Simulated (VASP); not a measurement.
A run of VASP 6.6.1:

File POSCAR:

```
RbCaH3
1.0
    4.5470000000      0.0000000000      0.0000000000
    0.0000000000      4.5470000000     -0.1364100000
    0.0000000000     -0.1364100000      4.5470000000
Rb Ca H
1 1 3
Direct
    0.0000000000      0.0000000000      0.0000000000
    0.5000000000      0.5000000000      0.5000000000
    0.0000000000      0.5000000000      0.5000000000
    0.5000000000      0.0000000000      0.5000000000
    0.5000000000      0.5000000000      0.0000000000
```

Contents of INCAR.step1:

```
SYSTEM = RbCaH3
PREC = Accurate ; ENCUT = 520
ISMEAR = 0 ; SIGMA = 0.05
LREAL = .FALSE. ; LASPH = .TRUE.
NELM = 100 ; NBANDS = 19
GGA = PE ; ALGO = Normal
EDIFF = 1E-4 ; LWAVE = .TRUE.
LCHARG = .FALSE.
```

Contents of INCAR.step2:

```
SYSTEM = RbCaH3
PREC = Accurate ; ENCUT = 520
EDIFF = 1E-6 ; ISMEAR = 0
SIGMA = 0.05 ; LREAL = .FALSE.
LASPH = .TRUE. ; NELM = 100
ALGO = Normal ; ISIF = 2
LWAVE = .FALSE. ; LCHARG = .FALSE.
METAGGA = R2SCAN ; LMIXTAU = .TRUE.
NBANDS = 19 ; ISTART = 1
```

File KPOINTS:

```
Automatic mesh
0
G
  6 6 6
  0 0 0
```

Potentials or basis: VASP PAW PBE potentials, release 64 (Rb_sv, Ca_sv, H).

Command:

```bash
$ cat potpaw_PBE.64/Rb_sv/POTCAR potpaw_PBE.64/Ca_sv/POTCAR potpaw_PBE.64/H/POTCAR > POTCAR
$ cp INCAR.step1 INCAR
$ mpirun -np 1 vasp_std > vasp.out
$ cp INCAR.step2 INCAR
$ mpirun -np 1 vasp_std > vasp.out
```

Hardware: 1 thread of Intel(R) Xeon(R) Platinum 8375C CPU @ 2.90GHz (Ice Lake), with other jobs on the host.

Q: How long does it take, and how much memory?

A: It took 5 min on 1 thread of Intel(R) Xeon(R) Platinum 8375C CPU @ 2.90GHz (Ice Lake), on a shared host, peak memory 0.28 GiB. Counts: k points 52.
